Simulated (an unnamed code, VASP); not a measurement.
## One calculation of La, two programs

Contents of INCAR:

```
PREC = Accurate
ENCUT = 600
EDIFF = 1E-7
ISMEAR = 0
SIGMA = 0.1
LREAL = False
LASPH = True
NELM = 60
ALGO = Fast
ISIF = 3
LWAVE = False
LCHARG = False
GGA = PE
IBRION = 2
NSW = 100
EDIFFG = -0.01
```

KPOINTS

```
Automatic mesh
0
Gamma
  10 10 10
```

Contents of POSCAR:

```
La
1.0
    5.0076184730      0.0000000000      0.0000000000
    0.0000000000      5.0076184730      0.0000000000
    0.0000000000      0.0000000000      5.0076184730
La
3
Direct
    0.0000000000      0.5000000000      0.5000000000
    0.5000000000      0.0000000000      0.5000000000
    0.5000000000      0.5000000000      0.0000000000
```

Input for the unnamed code:

```yaml
crystal:
  lattice:
    - [5.007618473, 0.0, 0.0]
    - [0.0, 5.007618473, 0.0]
    - [0.0, 0.0, 5.007618473]
  atoms:
    - { symbol: La, position: [0.0, 0.5, 0.5] }
    - { symbol: La, position: [0.5, 0.0, 0.5] }
    - { symbol: La, position: [0.5, 0.5, 0.0] }
basis:
  ecutwfc: 420
kpoints:
  mp_grid: { grid: [10, 10, 10] }
hamiltonian:
  xc: pbe
scf:
  occupations: { method: gaussian, width: 0.1 }
output:
  forces: true
  stress: true
  eigenvalues: true
relax:
  adjacent_minimum: "off"
  f_tol: 0.01
  max_steps: 80
  cell: { stress_tol: 0.05 }
```

Alike in both runs: task relaxation of cell and atoms; functional PBE; k mesh 10 × 10 × 10; occupations gaussian, width 0.1 eV; no spin polarisation.

|  | VASP | unnamed code |
| --- | --- | --- |
| version | VASP 6.6.1 | unnamed code |
| potentials or method | VASP PAW PBE potentials, release 64 (La) | scalar-relativistic, plane waves, PAW |
| plane-wave cutoff (eV) | 600 | 420 |
| valence electrons in the cell | 33 | 33 |

```tsv
	VASP	unnamed code	unnamed code less VASP
gap on the k mesh at the Fermi level, each at its own relaxed structure (eV)	none	none	-
relaxed volume (Å³/atom)	42.24	42.25	+0.009
relaxed length of the cell vector where the two differ most in proportion (Å)	5.023	5.023	+0.0004
```

A gap of «none» marks a metal or a gap that the smearing closes.

Spin-orbit coupling is off throughout.

Run times:

- unnamed code: 27 s of wall time on 1 thread of an Intel Xeon 6975P-C (Granite Rapids), started by `dft run input.yaml --threads 1 --pin off --max-ram 2048MiB --backend cpu --events-out ev --progress --plain --runs-dir out`.

Each time is that of a single run on a host shared with other jobs, which can slow it. The unnamed code's time covers its whole relaxation, of 4 steps. The unnamed code was a development build. These times show the scale of the cost.
